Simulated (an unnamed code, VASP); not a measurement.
## Ge: VASP beside the unnamed code

INCAR

```
SYSTEM = Ge
PREC = Accurate
ENCUT = 600
EDIFF = 1E-6
ISMEAR = 0
SIGMA = 0.1
LREAL = .FALSE.
LASPH = .TRUE.
NELM = 60
ALGO = Normal
ISIF = 3
LWAVE = .FALSE.
LCHARG = .FALSE.
GGA = PE
IBRION = 2
NSW = 90
EDIFFG = -0.04
```

KPOINTS

```
regular mesh
0
G
  6 6 6
  0 0 0
```

File POSCAR:

```
Ge
1.0
    1.9894910100     -4.5967486200      0.0000000000
    1.9894910100      4.5967486200      0.0000000000
    0.0000000000      0.0000000000      3.5250642200
Ge
3
Direct
    0.6780484600      0.3219515400      0.5000000000
    0.3219515400      0.6780484600      0.5000000000
    0.5000000000      0.5000000000      0.0000000000
```

Input for the unnamed code:

```yaml
crystal:
  lattice:
    - [1.98949101, -4.59674862, 0.0]
    - [1.98949101, 4.59674862, 0.0]
    - [0.0, 0.0, 3.52506422]
  atoms:
    - { symbol: Ge, position: [0.67804846, 0.32195154, 0.5] }
    - { symbol: Ge, position: [0.32195154, 0.67804846, 0.5] }
    - { symbol: Ge, position: [0.5, 0.5, 0.0] }
basis:
  ecutwfc: 420
kpoints:
  mp_grid: { grid: [6, 6, 6] }
hamiltonian:
  xc: pbe
scf:
  occupations: { method: gaussian, width: 0.1 }
  lower_state_search: "off"
output:
  forces: true
  stress: true
  eigenvalues: true
relax:
  adjacent_minimum: "off"
  f_tol: 0.04
  max_steps: 70
  cell: { stress_tol: 0.4 }
```

Alike in both runs: task relaxation of cell and atoms; functional PBE; k mesh 6 × 6 × 6; occupations gaussian, width 0.1 eV; no spin polarisation.

|  | VASP | unnamed code |
| --- | --- | --- |
| version | VASP 6.6.1 | unnamed code |
| potentials or method | VASP PAW PBE potentials, release 64 (Ge_d), cutoff 600 eV | scalar-relativistic, plane waves, PAW |
| valence electrons in the cell | 42 | 42 |

The unnamed code gave:

| Property | Result |
| --- | --- |
| gap on the k mesh at the Fermi level, each at its own relaxed structure (eV) | none |
| relaxed volume (Å³/atom) | 25.05 |
| relaxed length of the cell vector where the two differ most in proportion (Å) | 5.278 |

**Question.** What did VASP give for the same quantities?

**Answer.** gap on the k mesh at the Fermi level, each at its own relaxed structure (eV): none; relaxed volume (Å³/atom): 25.04; relaxed length of the cell vector where the two differ most in proportion (Å): 5.284.

A gap of «none» marks a metal or a gap that the smearing closes.

Noted on VASP's run: the volume moved by over 15 %.

Run times:

- unnamed code: 26 s of wall time on 1 thread of an Intel Xeon Platinum 8488C (Sapphire Rapids), started by `dft run input.yaml --threads 1 --pin off --max-ram 2560MiB --backend cpu --events-out ev --progress --plain --runs-dir out`.

Each run was timed once on a host shared with other jobs, which can slow it. The unnamed code's time covers its whole relaxation, of 7 steps. The unnamed code was a development build. These times show the scale of the cost.
